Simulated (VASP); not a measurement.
# AlP (F-43m) in VASP: settings compared, part 2 of 2

VASP 6.6.1. Earlier steps stand in the parts before.

### 3 Single point, r2SCAN

POSCAR reads:

```
AlP
1.0
    0.0000000000      2.7392572093      2.7392572093
    2.7392572093      0.0000000000      2.7392572093
    2.7392572093      2.7392572093      0.0000000000
Al P
1 1
Direct
    0.0000000000      0.0000000000      0.0000000000
    0.2500000000      0.2500000000      0.2500000000
```

INCAR.step1 reads:

```
SYSTEM = AlP
  PREC = Accurate
  ENCUT = 550
  ISMEAR = 0
  SIGMA = 0.01
  LREAL = .FALSE.
  LASPH = .TRUE.
  NELM = 120
  NBANDS = 11
  GGA = PE
  ALGO = Normal
  EDIFF = 1E-5
  LWAVE = .TRUE.
  LCHARG = .FALSE.
  GGA_COMPAT = .FALSE.
```

INCAR.step2 reads:

```
SYSTEM = AlP
  PREC = Accurate
  ENCUT = 550
  EDIFF = 1E-6
  ISMEAR = 0
  SIGMA = 0.01
  LREAL = .FALSE.
  LASPH = .TRUE.
  NELM = 120
  ALGO = Normal
  ISIF = 2
  LWAVE = .FALSE.
  LCHARG = .FALSE.
  METAGGA = R2SCAN
  LMIXTAU = .TRUE.
  NBANDS = 11
  ISTART = 1
  GGA_COMPAT = .FALSE.
```

KPOINTS reads:

```
regular mesh
0
G
  6 6 6
  0 0 0
```

Potentials or basis: VASP PAW PBE potentials, release 64 (Al, P).

The run is started by

```
$ cat potpaw_PBE.64/Al/POTCAR potpaw_PBE.64/P/POTCAR > POTCAR
$ cp INCAR.step1 INCAR
$ mpirun -np 1 vasp_std > vasp.out
$ cp INCAR.step2 INCAR
$ mpirun -np 1 vasp_std > vasp.out
```

OUTCAR:

```text
SYSTEM = AlP
   PREC = Accurate
   ENCUT = 550
   EDIFF = 1E-6
   ISMEAR = 0
   LREAL = .FALSE.
   LASPH = .TRUE.
   NELM = 120
   ISIF = 2
   METAGGA = R2SCAN
   ISTART = 1

 ion  position               nearest neighbor table
   1  0.000  0.000  0.000-   2 2.37   2 2.37   2 2.37   2 2.37
   2  0.250  0.250  0.250-   1 2.37   1 2.37   1 2.37   1 2.37

  LATTYP: Found a face centered cubic cell.
 ALAT       =     5.4785144186

  Lattice vectors:

 A1 = (   0.0000000000,   2.7392572093,   2.7392572093)
 A2 = (   2.7392572093,   0.0000000000,   2.7392572093)
 A3 = (   2.7392572093,   2.7392572093,   0.0000000000)

Analysis of symmetry for initial positions (statically):
=====================================================================
 Subroutine PRICEL returns:
 Original cell was already a primitive cell.

 Routine SETGRP: Setting up the symmetry group for a
 face centered cubic supercell.

 Subroutine GETGRP returns: Found 24 space group operations
 (whereof 24 operations were pure point group operations)
 out of a pool of 48 trial point group operations.

The static configuration has the point symmetry T_d .

Analysis of symmetry for dynamics (positions and initial velocities):
=====================================================================
 Subroutine PRICEL returns:
 Original cell was already a primitive cell.

 Routine SETGRP: Setting up the symmetry group for a
 face centered cubic supercell.

 Subroutine GETGRP returns: Found 24 space group operations
 (whereof 24 operations were pure point group operations)
 out of a pool of 48 trial point group operations.

The dynamic configuration has the point symmetry T_d .

 Subroutine INISYM returns: Found 24 space group operations
 (whereof 24 operations are pure point group operations),
 and found     1 'primitive' translations

[... 111 lines left out ...]
   LHFCALC =     F    Hartree Fock is set to
   AEXX    =    0.0000 exact exchange contribution
   IVDW    =     0    specifies the selected vdW correction
   LEPSILON=     F    determine dielectric tensor
   LRPA    =     F    only Hartree local field effects (RPA)
 non-spin polarized calculation
 Gauss-broadening in eV      SIGMA  =   0.01
  energy-cutoff  :      550.00
  volume of cell :       41.11
 maximum number of plane-waves:      1243
 NGX is ok and might be reduce to    30

 number of electron       7.9999999 magnetization

 Free energy of the ion-electron system (eV)
  ---------------------------------------------------
  ext. energy  EPLUGINS =         0.00000000
  ---------------------------------------------------
  free energy    TOTEN  =       -17.20319410 eV

  energy without entropy =      -17.20319410  energy(sigma->0) =      -17.20319410

 E-fermi :   4.3620     XC(G=0):  -9.5890

 val. band max:        4.3179948088   @ k =   0.0000   0.0000   0.0000
 cond. band min:       6.2442420235   @ k =   0.5000   0.5000   0.0000
 fundamental gap:      1.9262472147
 Fermi energy:         4.3620282225

 k-point     1 :       0.0000    0.0000    0.0000
  band No.  band energies     occupation
      1      -7.6116      2.00000
      2       4.3180      2.00000
      3       4.3180      2.00000
      4       4.3180      2.00000
      5       8.2273      0.00000
      6       9.2774      0.00000
      7       9.2774      0.00000
      8       9.2774      0.00000
      9      13.6149      0.00000
     10      13.6149      0.00000
     11      15.4353      0.00000
[... 197 lines left out ...]
 k-point    16 :      -0.3333    0.5000    0.1667
  band No.  band energies     occupation
      1      -5.1754      2.00000
      2      -0.8008      2.00000
      3       1.3528      2.00000
      4       1.6169      2.00000
      5       8.0020      0.00000
      6       9.0524      0.00000
      7      12.5512      0.00000
      8      12.8879      0.00000
      9      16.3815      0.00000
     10      16.9422      0.00000
     11      18.4501      0.00000

------------------------ aborting loop because EDIFF is reached ----------------------------------------

  FORCE on cell =-STRESS in cart. coord.  units (eV):
  Direction    XX          YY          ZZ          XY          YZ          ZX
  --------------------------------------------------------------------------------------
  -------------------------------------------------------------------------------------
  Total       -0.0685105     -0.0685105     -0.0685105      0.0000000      0.0000000     -0.0000000
  in kB       -2.6701732     -2.6701732     -2.6701732      0.0000000      0.0000000     -0.0000000
  external PRESSURE =      -2.6701732 kB  Pullay stress =       0.0000000 kB

 VOLUME and BASIS-vectors are now :
 -----------------------------------------------------------------------------
  energy-cutoff  :      550.00
  volume of cell :       41.11
      direct lattice vectors                 reciprocal lattice vectors
     0.000000000  2.739257209  2.739257209    -0.182531234  0.182531234  0.182531234
     2.739257209  0.000000000  2.739257209     0.182531234 -0.182531234  0.182531234
     2.739257209  2.739257209  0.000000000     0.182531234  0.182531234 -0.182531234

 POSITION                                       TOTAL-FORCE (eV/Angst)
 -----------------------------------------------------------------------------------
      0.00000      0.00000      0.00000        -0.000000     -0.000000     -0.000000
      1.36963      1.36963      1.36963         0.000000      0.000000      0.000000
 -----------------------------------------------------------------------------------
    total drift:                               -0.000000     -0.000000     -0.000000

  FREE ENERGIE OF THE ION-ELECTRON SYSTEM (eV)
  ---------------------------------------------------
  free  energy   TOTEN  =       -17.2031941021 eV

  energy  without entropy=      -17.2031941021  energy(sigma->0) =      -17.20319410
```

Run time: 36 s. Hardware: 1 thread of Intel Xeon Platinum 8259CL at 2.50GHz (Skylake/Cascade Lake), shared host; peak memory 0.16 GiB.

What came out:

```
Free energy            : -17.2032 eV
Pressure               : -0.3 GPa
Band gap on the k mesh : 1.93 eV (least direct gap 3.91 eV)
```

Levels at points of the mesh, in eV from the valence-band top:
```
           k point  band 1  band 2  band 3  band 4  band 5  band 6  band 7  band 8
(0.00, 0.00, 0.00)  -11.93    0.00    0.00    0.00    3.91    4.96    4.96    4.96
(0.50, 0.00, 0.00)  -10.21   -5.63   -0.79   -0.79    3.29    5.22    5.22    8.92
(0.50, 0.50, 0.00)   -9.53   -5.40   -2.16   -2.16    1.93    2.85   11.90   11.90
```

Caveat: the PAW data sets were made with another functional, which shifts forces and pressure a little.

### 4 Single point, r2SCAN+rVV10

POSCAR is that of step 3.

INCAR.step1 reads:

```
ALGO     = Normal         # electronic algorithm
EDIFF    = 1E-5           # SCF threshold, eV
ENCUT    = 550            # plane-wave cutoff, eV
GGA      = PE             # functional
GGA_COMPAT= False        
ISMEAR   = 0              # smearing method
LASPH    = True           # aspherical terms in the spheres
LCHARG   = False          # write CHGCAR
LREAL    = False          # projectors in reciprocal space
LWAVE    = True           # write WAVECAR
NBANDS   = 11             # bands
NELM     = 120            # most SCF steps
PREC     = Accurate       # precision mode
SIGMA    = 0.01           # smearing width, eV
```

INCAR.step2 reads:

```
ALGO     = Normal         # electronic algorithm
BPARAM   = 11.95        
CPARAM   = 0.0093       
EDIFF    = 1E-6           # SCF threshold, eV
ENCUT    = 550            # plane-wave cutoff, eV
GGA_COMPAT= False        
ISIF     = 2              # what is computed and relaxed
ISMEAR   = 0              # smearing method
ISTART   = 1            
IVDW_NL  = 2            
LASPH    = True           # aspherical terms in the spheres
LCHARG   = False          # write CHGCAR
LMIXTAU  = True         
LREAL    = False          # projectors in reciprocal space
LUSE_VDW = True         
LWAVE    = False          # write WAVECAR
METAGGA  = R2SCAN         # meta-GGA
NBANDS   = 11             # bands
NELM     = 120            # most SCF steps
PREC     = Accurate       # precision mode
SIGMA    = 0.01           # smearing width, eV
```

KPOINTS reads:

```
k-points
0
Gamma
  6 6 6
```

The run is started by

```
$ cat potpaw_PBE.64/Al/POTCAR potpaw_PBE.64/P/POTCAR > POTCAR
$ cp INCAR.step1 INCAR
$ mpirun -np 1 vasp_std > vasp.out
$ cp INCAR.step2 INCAR
$ mpirun -np 1 vasp_std > vasp.out
```

Wall time 79 s (1 thread of Intel Xeon Platinum 8259CL at 2.50GHz (Skylake/Cascade Lake), shared host); peak memory 0.28 GiB.

It converged, with:

| Property | Result |
| --- | --- |
| Free energy | -17.0196 eV |
| Pressure | -0.7 GPa |
| Band gap on the k mesh | 1.88 eV (least direct gap 3.87 eV) |

Levels at points of the mesh, in eV from the valence-band top:
```csv
k point,band 1,band 2,band 3,band 4,band 5,band 6,band 7,band 8
"(0.00, 0.00, 0.00)",-11.94,0.00,0.00,0.00,3.87,4.95,4.95,4.95
"(0.50, 0.00, 0.00)",-10.21,-5.65,-0.79,-0.79,3.26,5.20,5.20,8.85
"(0.50, 0.50, 0.00)",-9.53,-5.41,-2.17,-2.17,1.88,2.81,11.88,11.88
```

Caveat: the PAW data sets were made with another functional, which shifts forces and pressure a little.

### 5 Single point, r2SCAN

POSCAR is that of step 4.

INCAR.step1 reads:

```
SYSTEM = AlP
ALGO = Normal
EDIFF = 1E-5
ENCUT = 550
GGA = PE
GGA_COMPAT = .FALSE.
ISMEAR = -5
LASPH = .TRUE.
LCHARG = .FALSE.
LREAL = .FALSE.
LWAVE = .TRUE.
NBANDS = 11
NELM = 120
PREC = Accurate
SIGMA = 0.1
```

INCAR.step2 reads:

```
SYSTEM = AlP
ALGO = Normal
EDIFF = 1E-6
ENCUT = 550
GGA_COMPAT = .FALSE.
ISIF = 2
ISMEAR = -5
ISTART = 1
LASPH = .TRUE.
LCHARG = .TRUE.
LELF = .TRUE.
LMIXTAU = .TRUE.
LREAL = .FALSE.
LVHAR = .TRUE.
LWAVE = .FALSE.
METAGGA = R2SCAN
NBANDS = 11
NELM = 120
PREC = Accurate
SIGMA = 0.1
```

KPOINTS reads:

```
k-points
0
G
  6 6 6
  0 0 0
```

The run is started by

```
$ cat potpaw_PBE.64/Al/POTCAR potpaw_PBE.64/P/POTCAR > POTCAR
$ cp INCAR.step1 INCAR
$ mpirun -np 1 vasp_std > vasp.out
$ cp INCAR.step2 INCAR
$ mpirun -np 1 vasp_std > vasp.out
```

It took 40 s on 1 thread of Intel Xeon Platinum 8259CL at 2.50GHz (Skylake/Cascade Lake), shared host; peak memory 0.16 GiB.

The run converged. Its results:

```yaml
Free_energy: -17.2032 eV
Pressure: -0.3 GPa
Band_gap_on_the_k_mesh: 1.93 eV (least direct gap 3.91 eV)
```

Levels at points of the mesh, in eV from the valence-band top:
```csv
k point,band 1,band 2,band 3,band 4,band 5,band 6,band 7,band 8,band 9
"(0.00, 0.00, 0.00)",-11.93,0.00,0.00,0.00,3.91,4.96,4.96,4.96,9.30
"(0.50, 0.00, 0.00)",-10.21,-5.63,-0.79,-0.79,3.29,5.22,5.22,8.92,12.13
"(0.50, 0.50, 0.00)",-9.53,-5.40,-2.16,-2.16,1.93,2.85,11.90,11.90,12.72
```

Caveat: the PAW data sets were made with another functional, which shifts forces and pressure a little. A k mesh can miss the band edges.

### 6 Summary

```csv
level,smearing,gap on the mesh (eV),pressure (GPa)
r2SCAN,methfessel-paxton 0.05 eV,1.93,-0.3
r2SCAN,gaussian 0.01 eV,1.93,-0.3
r2SCAN+rVV10,gaussian 0.01 eV,1.88,-0.7
r2SCAN,tetrahedron,1.93,-0.3
```

Alike in all rows: task single point; potentials or basis VASP PAW PBE potentials, release 64 (Al, P); no spin polarisation; cell as given; k mesh 6 × 6 × 6; cutoff (eV) 550.

On the cell as given the gap runs from 1.88 eV (r2SCAN+rVV10) to 1.93 eV (r2SCAN). The pressure there spans -0.7 GPa (r2SCAN+rVV10) to -0.3 GPa (r2SCAN); a positive pressure means that this level wants a larger cell, a negative one a smaller.

Caveats: the PAW data sets were made with another functional, which shifts forces and pressure a little.

Absolute energies hang on the potentials; compare differences alone.
